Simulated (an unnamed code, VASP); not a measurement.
Zr4O: VASP beside the unnamed code

```
CELL_PARAMETERS angstrom
5.10558 0.00000 0.00000
0.00000 5.10558 0.00000
0.00000 0.00000 5.10558
ATOMIC_POSITIONS crystal
Zr 0.50000 0.50000 0.50000
Zr 0.00000 0.50000 0.50000
Zr 0.50000 0.00000 0.50000
Zr 0.50000 0.50000 0.00000
O 0.00000 0.00000 0.00000
```

Change from the starting cell: species swapped into the Mn4N type (Pm-3m, No. 221).

Alike in both runs: functional PBE; k mesh 8 × 8 × 8; occupations gaussian, width 0.1 eV; no spin polarisation.

The unnamed code relaxed the structure, and its values are those at the end. VASP's run is a single point on that final structure, the one shown.

|  | VASP | unnamed code |
| --- | --- | --- |
| version | VASP 6.6.1 | unnamed code |
| potentials or method | VASP PAW PBE potentials, release 64 (Zr_sv, O), cutoff 600 eV | scalar-relativistic, plane waves, PAW |
| valence electrons in the cell | 54 | 54 |

The unnamed code gave:

* gap on the k mesh at the Fermi level (eV): none
* pressure (GPa): 0.0

Question: What did VASP give for the same quantities?

Answer: gap on the k mesh at the Fermi level (eV): none; pressure (GPa): 0.1.

A gap of «none» marks a metal or a gap that the smearing closes.

Cost of the runs:

- unnamed code: 43 s of wall time on 1 thread of an Arm Neoverse V1, started by `dft run input.yaml --threads 1 --pin off --max-ram 2048MiB --backend cpu --events-out ev --progress --plain --runs-dir out`.

Each time is that of a single run on a shared host, so it is rough. The unnamed code's time covers its whole relaxation, of 4 steps. The unnamed code was a development build. These times show the scale of the cost.
